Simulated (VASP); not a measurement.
# AlP (F-43m) in VASP: notebook

The runs below take AlP through relaxation of cell and atoms, single point, with PBEsol.

Everything below comes from runs of VASP 6.6.1. Logs are shortened: lines on timing, memory, paths and dates and some standing lists are left out, and cuts for length are marked.

## 1. The cell of the first run

The structure is cubic, space group F-43m (No. 216). The conventional cell has a = 5.451 Å, b = 5.451 Å, c = 5.451 Å, α = 90.00°, β = 90.00°, γ = 90.00°. P (site symmetry -43m) has 4 Al at 2.36 Å within 3.1 Å. Within 3.1 Å of Al (site symmetry -43m) lie 4 P at 2.36 Å.

## 2. Relaxation of cell and atoms, PBEsol, target pressure 10 GPa, at which the enthalpy is minimised

Contents of INCAR:

```
SYSTEM = AlP
ALGO = Normal ; EDIFF = 1E-7
EDIFFG = -0.01 ; ENCUT = 500
GGA = PS ; GGA_COMPAT = .False.
IBRION = 2 ; ISIF = 3
ISMEAR = -1 ; LASPH = .True.
LCHARG = .False. ; LREAL = .False.
LWAVE = .False. ; NELM = 120
NELMIN = 4 ; NSW = 80
PREC = Accurate ; PSTRESS = 100.0
SIGMA = 0.05
```

Contents of KPOINTS:

```
k-points
0
Gamma
  8 8 8
  0 0 0
```

Contents of POSCAR:

```
AlP
1.0
    0.0000000000      2.7255000000      2.7255000000
    2.7255000000      0.0000000000      2.7255000000
    2.7255000000      2.7255000000      0.0000000000
P Al
1 1
Direct
    0.7500000000      0.7500000000      0.7500000000
    0.0000000000      0.0000000000      0.0000000000
```

Potentials or basis: VASP PAW PBE potentials, release 64 (P, Al).

Launch:

```bash
$ cat potpaw_PBE.64/P/POTCAR potpaw_PBE.64/Al/POTCAR > POTCAR
$ mpirun -np 1 vasp_std > vasp.out
```

OUTCAR:

```text
SYSTEM = AlP
   EDIFF = 1E-7
   EDIFFG = -0.01
   ENCUT = 500
   GGA = PS
   IBRION = 2
   ISIF = 3
   ISMEAR = -1
   LASPH = .True.
   LREAL = .False.
   NELM = 120
   NELMIN = 4
   NSW = 80
   PREC = Accurate
   PSTRESS = 100.0

 ion  position               nearest neighbor table
   1  0.750  0.750  0.750-   2 2.36   2 2.36   2 2.36   2 2.36
   2  0.000  0.000  0.000-   1 2.36   1 2.36   1 2.36   1 2.36

  LATTYP: Found a face centered cubic cell.
 ALAT       =     5.4510000000

  Lattice vectors:

 A1 = (   0.0000000000,   2.7255000000,   2.7255000000)
 A2 = (   2.7255000000,   0.0000000000,   2.7255000000)
 A3 = (   2.7255000000,   2.7255000000,   0.0000000000)

Analysis of symmetry for initial positions (statically):
=====================================================================
 Subroutine PRICEL returns:
 Original cell was already a primitive cell.

 Routine SETGRP: Setting up the symmetry group for a
 face centered cubic supercell.

 Subroutine GETGRP returns: Found 24 space group operations
 (whereof 24 operations were pure point group operations)
 out of a pool of 48 trial point group operations.

The static configuration has the point symmetry T_d .

Analysis of symmetry for dynamics (positions and initial velocities):
=====================================================================
 Subroutine PRICEL returns:
 Original cell was already a primitive cell.

 Routine SETGRP: Setting up the symmetry group for a
 face centered cubic supercell.

 Subroutine GETGRP returns: Found 24 space group operations
 (whereof 24 operations were pure point group operations)
 out of a pool of 48 trial point group operations.

The dynamic configuration has the point symmetry T_d .

 Subroutine INISYM returns: Found 24 space group operations
 (whereof 24 operations are pure point group operations),
 and found     1 'primitive' translations

----------------------------------------------------------------------------------------

                                     Primitive cell

  volume of cell :      40.4919

  direct lattice vectors                    reciprocal lattice vectors
     0.000000000  2.725500000  2.725500000    -0.183452578  0.183452578  0.183452578
     2.725500000  0.000000000  2.725500000     0.183452578 -0.183452578  0.183452578
     2.725500000  2.725500000  0.000000000     0.183452578  0.183452578 -0.183452578

  length of vectors
     3.854439064  3.854439064  3.854439064     0.317749185  0.317749185  0.317749185

  position of ions in fractional coordinates (direct lattice)
     0.750000000  0.750000000  0.750000000
     0.000000000  0.000000000  0.000000000

  ion indices of the primitive-cell ions
   primitive index   ion index
                 1           1
                 2           2

----------------------------------------------------------------------------------------

 KPOINTS: k-points

Automatic generation of k-mesh.
 Grid dimensions read from file:
 generate k-points for:    8    8    8

 Generating k-lattice:

  Cartesian coordinates                     Fractional coordinates (reciprocal lattice)
    -0.022931572  0.022931572  0.022931572     0.125000000  0.000000000  0.000000000
     0.022931572 -0.022931572  0.022931572     0.000000000  0.125000000  0.000000000
     0.022931572  0.022931572 -0.022931572     0.000000000  0.000000000  0.125000000

  Length of vectors
     0.039718648  0.039718648  0.039718648

  Shift w.r.t. Gamma in fractional coordinates (k-lattice)
     0.000000000  0.000000000  0.000000000

 Subroutine IBZKPT returns following result:
 ===========================================

 Found     29 irreducible k-points:

 Following reciprocal coordinates:
            Coordinates               Weight
  0.000000  0.000000  0.000000      1.000000
  0.125000  0.000000  0.000000      8.000000
  0.250000  0.000000  0.000000      8.000000
  0.375000  0.000000  0.000000      8.000000
  0.500000  0.000000  0.000000      4.000000
  0.125000  0.125000  0.000000      6.000000
[... 16 lines left out ...]
  0.500000  0.250000  0.125000     48.000000
 -0.375000  0.250000  0.125000     24.000000
 [... further k-points ...]
   k-points           NKPTS =     29   k-points in BZ     NKDIM =     29   number of bands    NBANDS=      8
   number of dos      NEDOS =    301   number of ions     NIONS =      2
   total plane-waves  NPLWV =  21952
   dimension x,y,z NGX =    28 NGY =   28 NGZ =   28
   dimension x,y,z NGXF=    56 NGYF=   56 NGZF=   56
   ions per type =               1   1
   NGX,Y,Z   is equivalent  to a cutoff of  12.08, 12.08, 12.08 a.u.
   NGXF,Y,Z  is equivalent  to a cutoff of  24.15, 24.15, 24.15 a.u.
 SYSTEM =  AlP
   PREC   = accura    normal or accurate (medium, high low for compatibility)
   ISTART =      0    job   : 0-new  1-cont  2-samecut
   ICHARG =      2    charge: 1-file 2-atom 10-const
   ISPIN  =      1    spin polarized calculation?
   LNONCOLLINEAR =      F non collinear calculations
[... 37 lines left out ...]
  energy-cutoff  :      500.00
  volume of cell :       40.49
 maximum number of plane-waves:      1056
   NGX = 13   NGY = 13   NGZ = 13

--------------------------------------- Ionic step        1  -------------------------------------------

 number of electron       8.0000000 magnetization

 Free energy of the ion-electron system (eV)
  ---------------------------------------------------
  ext. energy  EPLUGINS =         0.00000000
  ---------------------------------------------------
  free energy    TOTEN  =       -10.99372990 eV

  energy without entropy =      -10.99372989  energy(sigma->0) =      -10.99372990

------------------------ aborting loop because EDIFF is reached ----------------------------------------

  FORCE on cell =-STRESS in cart. coord.  units (eV):
  Direction    XX          YY          ZZ          XY          YZ          ZX
  --------------------------------------------------------------------------------------
  -------------------------------------------------------------------------------------
  Total        0.2496315      0.2496315      0.2496315      0.0000000      0.0000000      0.0000000
  in kB        9.8773727      9.8773727      9.8773727      0.0000000      0.0000000      0.0000000
  external PRESSURE =     -90.1226273 kB  Pullay stress =     100.0000000 kB

 VOLUME and BASIS-vectors are now :
 -----------------------------------------------------------------------------
  energy-cutoff  :      500.00
  volume of cell :       40.49
      direct lattice vectors                 reciprocal lattice vectors
     0.000000000  2.725500000  2.725500000    -0.183452578  0.183452578  0.183452578
     2.725500000  0.000000000  2.725500000     0.183452578 -0.183452578  0.183452578
     2.725500000  2.725500000  0.000000000     0.183452578  0.183452578 -0.183452578
[... 8 lines left out ...]
  FREE ENERGIE OF THE ION-ELECTRON SYSTEM (eV)
  ---------------------------------------------------
  free  energy   TOTEN  =       -10.9937299041 eV

  energy  without entropy=      -10.9937298900  energy(sigma->0) =      -10.99372990

  enthalpy is  TOTEN    =        -8.4664230664 eV   P V=        2.5273068377

--------------------------------------- Ionic step        2  -------------------------------------------

 number of electron       8.0000000 magnetization

 E-fermi :   6.8001     XC(G=0): -10.0509

 val. band max:        6.2731803175   @ k =   0.0000   0.0000   0.0000
 cond. band min:       7.3106947112   @ k =   0.5000   0.5000   0.0000
 fundamental gap:      1.0375143937
 Fermi energy:         6.8001268976

 k-point     1 :       0.0000    0.0000    0.0000
  band No.  band energies     occupation
      1      -6.3549      2.00000
      2       6.2732      1.99995
      3       6.2732      1.99995
      4       6.2732      1.99995
      5      10.9920      0.00000
      6      11.0146      0.00000
      7      11.0146      0.00000
      8      11.0146      0.00000

 k-point     2 :       0.1250    0.0000    0.0000
  band No.  band energies     occupation
      1      -6.1452      2.00000
      2       4.9484      2.00000
      3       6.0982      2.00000
      4       6.0982      2.00000
      5      10.7072      0.00000
      6      11.3494      0.00000
      7      11.3494      0.00000
      8      12.2993      0.00000
[... 309 lines left out ...]
  FREE ENERGIE OF THE ION-ELECTRON SYSTEM (eV)
  ---------------------------------------------------
  free  energy   TOTEN  =       -10.8915124392 eV

  energy  without entropy=      -10.8915123679  energy(sigma->0) =      -10.89151240

  enthalpy is  TOTEN    =        -8.5640217160 eV   P V=        2.3274907231

--------------------------------------- Ionic step        4  -------------------------------------------

 number of electron       8.0000000 magnetization

 Free energy of the ion-electron system (eV)
  ---------------------------------------------------
  ext. energy  EPLUGINS =         0.00000000
  ---------------------------------------------------
  free energy    TOTEN  =       -10.88765073 eV

  energy without entropy =      -10.88765066  energy(sigma->0) =      -10.88765069

 E-fermi :   6.0196     XC(G=0):  -9.7104

 val. band max:        5.3864034302   @ k =   0.0000   0.0000   0.0000
 cond. band min:       6.6350400625   @ k =   0.5000   0.5000   0.0000
 fundamental gap:      1.2486366323
 Fermi energy:         6.0196071484

 k-point     1 :       0.0000    0.0000    0.0000
  band No.  band energies     occupation
      1      -6.6789      2.00000
      2       5.3864      1.99999
      3       5.3864      1.99999
      4       5.3864      1.99999
      5       9.3520      0.00000
      6      10.0189      0.00000
      7      10.0189      0.00000
      8      10.0189      0.00000

 k-point     2 :       0.1250    0.0000    0.0000
  band No.  band energies     occupation
      1      -6.4873      2.00000
      2       4.1091      2.00000
      3       5.2240      2.00000
      4       5.2240      2.00000
      5       9.4833      0.00000
      6      10.3286      0.00000
      7      10.3286      0.00000
      8      10.8522      0.00000
[... 264 lines left out ...]
 POSITION                                       TOTAL-FORCE (eV/Angst)
 -----------------------------------------------------------------------------------
      3.97532      3.97532      3.97532        -0.000000      0.000000     -0.000000
      2.65021      0.00000      2.65021         0.000000     -0.000000      0.000000
 -----------------------------------------------------------------------------------
    total drift:                               -0.000000     -0.000000     -0.000000

  FREE ENERGIE OF THE ION-ELECTRON SYSTEM (eV)
  ---------------------------------------------------
  free  energy   TOTEN  =       -10.8876507294 eV

  energy  without entropy=      -10.8876506556  energy(sigma->0) =      -10.88765069

  enthalpy is  TOTEN    =        -8.5640449657 eV   P V=        2.3236057637

 reached required accuracy - stopping structural energy minimisation
```

It took 17 s on 1 thread of AMD EPYC 9R45 (Zen 5), shared host; peak memory 0.12 GiB.

Results:

```yaml
Free_energy: -10.8877 eV
Relaxed_volume: 18.61 Å³/atom
Relaxed_cell: a = 3.748 Å, b = 3.748 Å, c = 3.748 Å, α = 60.00°, β = 60.00°, γ = 60.00°
Space_group_after_relaxing_to_0.05_Å: F-43m (No. 216)
Energy_change_on_relaxing_the_enthalpy_is_what_falls: +53.0 meV/atom
Ionic_steps: 4
Pressure_after_relaxing: 10.0 GPa
Band_gap_on_the_k_mesh: 1.25 eV, indirect (least direct gap 3.56 eV)
```

The path:
```tsv
step	energy change (eV)	largest force (eV/Å)	pressure (GPa)	volume (Å³)
1	0.0000	0.0000	0.99	40.49
2	0.4095	0.0000	22.64	34.18
3	0.1022	0.0000	9.84	37.29
4	0.1061	0.0000	10.04	37.23
```

Final structure:
```xyz
2
Lattice="0.0000 2.6502 2.6502 2.6502 0.0000 2.6502 2.6502 2.6502 0.0000" Properties=species:S:1:pos:R:3 pbc="T T T"
P     3.9753    3.9753    3.9753
Al    2.6502    0.0000    2.6502
```

Levels at points of the mesh, in eV from the valence-band top:
| k point | band 2 | band 3 | band 4 | band 5 | band 6 | band 7 |
| --- | --- | --- | --- | --- | --- | --- |
| (0.00, 0.00, 0.00) | 0.00 | 0.00 | 0.00 | 3.97 | 4.63 | 4.63 |
| (0.50, 0.00, 0.00) | -6.00 | -0.82 | -0.82 | 3.07 | 4.76 | 4.76 |
| (0.50, 0.50, 0.00) | -5.66 | -2.31 | -2.31 | 1.25 | 2.32 | 11.75 |

Caveat: the cell is relaxed towards a set pressure, so the enthalpy falls and the energy may rise; the PAW data sets were made with another functional, which shifts forces and pressure a little. A k mesh can miss the band edges.

## 3. Relaxation of cell and atoms, PBEsol, target pressure 20 GPa, at which the enthalpy is minimised

Contents of INCAR:

```
  ALGO = Normal
  EDIFF = 1E-7
  EDIFFG = -0.01
  ENCUT = 500
  GGA = PS
  GGA_COMPAT = False
  IBRION = 2
  ISIF = 3
  ISMEAR = -1
  LASPH = True
  LCHARG = False
  LREAL = False
  LWAVE = False
  NELM = 120
  NELMIN = 4
  NSW = 80
  PREC = Accurate
  PSTRESS = 200.0
  SIGMA = 0.05
```

Contents of KPOINTS:

```
k-points
0
Gamma
  8 8 8
```

POSCAR is that of step 2.

Potentials or basis: VASP PAW PBE potentials, release 64 (P, Al).

Launch:

```bash
$ cat potpaw_PBE.64/P/POTCAR potpaw_PBE.64/Al/POTCAR > POTCAR
$ mpirun -np 1 vasp_std > vasp.out
```

Wall time 25 s (1 thread of AMD EPYC 9R45 (Zen 5), shared host); peak memory 0.12 GiB.

The run converged. Its results:

| Item | Value |
| --- | --- |
| Free energy | -10.6571 eV |
| Relaxed volume | 17.36 Å³/atom |
| Relaxed cell | a = 3.662 Å, b = 3.662 Å, c = 3.662 Å, α = 60.00°, β = 60.00°, γ = 60.00° |
| Space group after relaxing (to 0.05 Å) | F-43m (No. 216) |
| Energy change on relaxing (the enthalpy is what falls) | +168.3 meV/atom |
| Ionic steps | 7 |
| Pressure after relaxing | 20.0 GPa |
| Band gap on the k mesh | 1.08 eV, indirect (least direct gap 3.55 eV) |

The path:
| step | energy change (eV) | largest force (eV/Å) | pressure (GPa) | volume (Å³) |
| --- | --- | --- | --- | --- |
| 1 | 0.0000 | 0.0000 | 0.99 | 40.49 |
| 2 | 2.0824 | 0.0000 | 70.42 | 27.98 |
| 3 | 0.2995 | 0.0000 | 18.60 | 35.03 |
| 4 | 0.3299 | 0.0000 | 19.75 | 34.78 |
| 5 | 0.3434 | 0.0000 | 20.26 | 34.67 |
| 6 | 0.3280 | 0.0000 | 19.68 | 34.80 |
| 7 | 0.3367 | 0.0000 | 20.00 | 34.73 |

Final structure:
```
P Al
1.0
     0.00000    2.58944    2.58944
     2.58944    0.00000    2.58944
     2.58944    2.58944    0.00000
P Al
1 1
Direct
  0.75000 0.75000 0.75000
  0.00000 0.00000 0.00000
```

Levels at points of the mesh, in eV from the valence-band top:
```
           k point  band 1  band 2  band 3  band 4  band 5  band 6  band 7  band 8
(0.00, 0.00, 0.00)  -12.52    0.00    0.00    0.00    4.58    4.72    4.72    4.72
(0.50, 0.00, 0.00)  -10.40   -6.36   -0.86   -0.86    3.33    4.75    4.75    8.47
(0.50, 0.50, 0.00)   -9.55   -5.93   -2.47   -2.47    1.08    2.27   12.29   12.29
```

Caveat: the cell is relaxed towards a set pressure, so the enthalpy falls and the energy may rise; the PAW data sets were made with another functional, which shifts forces and pressure a little. A hybrid or GW would open this gap; PBEsol tends to underestimate it.

## 4. Relaxation of cell and atoms, PBEsol, target pressure 30 GPa, at which the enthalpy is minimised

Contents of INCAR:

```
SYSTEM = AlP
PREC = Accurate ; ENCUT = 500
EDIFF = 1E-7 ; ISMEAR = -1
SIGMA = 0.05 ; LREAL = .FALSE.
LASPH = .TRUE. ; NELM = 120
ALGO = Normal ; ISIF = 3
LWAVE = .FALSE. ; LCHARG = .FALSE.
GGA = PS ; IBRION = 2
NSW = 80 ; EDIFFG = -0.01
PSTRESS = 300.0 ; GGA_COMPAT = .FALSE.
NELMIN = 4
```

Contents of KPOINTS:

```
Automatic mesh
0
G
  8 8 8
  0 0 0
```

POSCAR is that of step 3.

Launch:

```bash
$ cat potpaw_PBE.64/P/POTCAR potpaw_PBE.64/Al/POTCAR > POTCAR
$ mpirun -np 1 vasp_std > vasp.out
```

It took 20 s on 1 thread of AMD EPYC 9R45 (Zen 5), shared host; peak memory 0.12 GiB.

The run converged. Its results:

- Free energy: -10.3629 eV
- Relaxed volume: 16.41 Å³/atom
- Relaxed cell: a = 3.594 Å, b = 3.594 Å, c = 3.594 Å, α = 60.00°, β = 60.00°, γ = 60.00°
- Space group after relaxing (to 0.05 Å): F-43m (No. 216)
- Energy change on relaxing (the enthalpy is what falls): +315.4 meV/atom
- Ionic steps: 5
- Pressure after relaxing: 30.0 GPa
- Band gap on the k mesh: 0.93 eV, indirect (least direct gap 3.52 eV)

Step by step:
| step | energy change (eV) | largest force (eV/Å) | pressure (GPa) | volume (Å³) |
| --- | --- | --- | --- | --- |
| 1 | 0.0000 | 0.0000 | 0.99 | 40.49 |
| 2 | 5.8211 | 0.0000 | 164.04 | 22.58 |
| 3 | 0.4856 | 0.0000 | 25.27 | 33.67 |
| 4 | 0.5910 | 0.0000 | 28.73 | 33.04 |
| 5 | 0.6309 | 0.0000 | 30.01 | 32.82 |

Final structure:
```xyz
2
Lattice="0.0000 2.5413 2.5413 2.5413 0.0000 2.5413 2.5413 2.5413 0.0000" Properties=species:S:1:pos:R:3 pbc="T T T"
P     3.8120    3.8120    3.8120
Al    0.0000    0.0000    0.0000
```

Levels at points of the mesh, in eV from the valence-band top:
| k point | band 2 | band 3 | band 4 | band 5 | band 6 | band 7 |
| --- | --- | --- | --- | --- | --- | --- |
| (0.00, 0.00, 0.00) | 0.00 | 0.00 | 0.00 | 4.79 | 4.79 | 4.79 |
| (0.50, 0.00, 0.00) | -6.66 | -0.89 | -0.89 | 3.53 | 4.74 | 4.74 |
| (0.50, 0.50, 0.00) | -6.16 | -2.60 | -2.60 | 0.93 | 2.21 | 12.65 |

Caveat: the cell is relaxed towards a set pressure, so the enthalpy falls and the energy may rise; the volume moved by over 15 % at a fixed basis, so the end points are rough; the PAW data sets were made with another functional, which shifts forces and pressure a little.

## 5. Single point, PBEsol (volume scaled by 0.96)

Contents of INCAR:

```
PREC     = Accurate       # precision mode
ENCUT    = 500            # plane-wave cutoff, eV
EDIFF    = 1E-6           # SCF threshold, eV
ISMEAR   = -1             # smearing method
SIGMA    = 0.05           # smearing width, eV
LREAL    = False          # projectors in reciprocal space
LASPH    = True           # aspherical terms in the spheres
NELM     = 120            # most SCF steps
ALGO     = Normal         # electronic algorithm
ISIF     = 2              # what is computed and relaxed
LWAVE    = False          # write WAVECAR
LCHARG   = False          # write CHGCAR
GGA      = PS             # functional
NBANDS   = 11             # bands
GGA_COMPAT= False
```

Contents of KPOINTS:

```
Automatic mesh
0
Gamma
  8 8 8
```

Contents of POSCAR:

```
AlP
1.0
    0.0000000000      2.6886644034      2.6886644034
    2.6886644034      0.0000000000      2.6886644034
    2.6886644034      2.6886644034      0.0000000000
P Al
1 1
Direct
    0.7500000000      0.7500000000      0.7500000000
    0.0000000000      0.0000000000      0.0000000000
```

Launch:

```bash
$ cat potpaw_PBE.64/P/POTCAR potpaw_PBE.64/Al/POTCAR > POTCAR
$ mpirun -np 1 vasp_std > vasp.out
```

Run time: 19 s. Hardware: 1 thread of Intel Xeon 8259CL, shared host; peak memory 0.15 GiB.

The run converged. Its results:

| Property | Result |
| --- | --- |
| Free energy | -10.9638 eV |
| Pressure | 5.0 GPa |
| Band gap on the k mesh | 1.34 eV, indirect (least direct gap 3.56 eV) |

Levels at points of the mesh, in eV from the valence-band top:
```csv
k point,band 2,band 3,band 4,band 5,band 6,band 7
"(0.00, 0.00, 0.00)",0.00,0.00,0.00,3.59,4.57,4.57
"(0.50, 0.00, 0.00)",-5.79,-0.79,-0.79,2.90,4.76,4.76
"(0.50, 0.50, 0.00)",-5.50,-2.22,-2.22,1.34,2.35,11.38
```

Caveat: the cell differs from its parent crystal (volume scaled by 0.96); the PAW data sets were made with another functional, which shifts forces and pressure a little. A k mesh can miss the band edges.

## 6. Overview

```csv
task,cell,gap on the mesh (eV),pressure (GPa)
relaxation of cell and atoms,"relaxed to 10 GPa from a = 3.854 Å, angles 60.0°, 2 atoms",1.25,10.0
relaxation of cell and atoms,"relaxed to 20 GPa from a = 3.854 Å, angles 60.0°, 2 atoms",1.08,20.0
relaxation of cell and atoms,"relaxed to 30 GPa from a = 3.854 Å, angles 60.0°, 2 atoms",0.93,30.0
single point,"a = 3.802 Å, angles 60.0°, 2 atoms",1.34,5.0
```

Alike in all rows: level PBEsol; potentials or basis VASP PAW PBE potentials, release 64 (P, Al); no spin polarisation; k mesh 8 × 8 × 8; cutoff (eV) 500; smearing fermi-dirac 0.05 eV.

Caveats: the PAW data sets were made with another functional, which shifts forces and pressure a little; the cell is relaxed towards a set pressure, so the enthalpy falls and the energy may rise (some runs); the volume moved by over 15 % at a fixed basis, so the end points are rough (some runs).

Absolute energies hang on the potentials; compare differences alone.
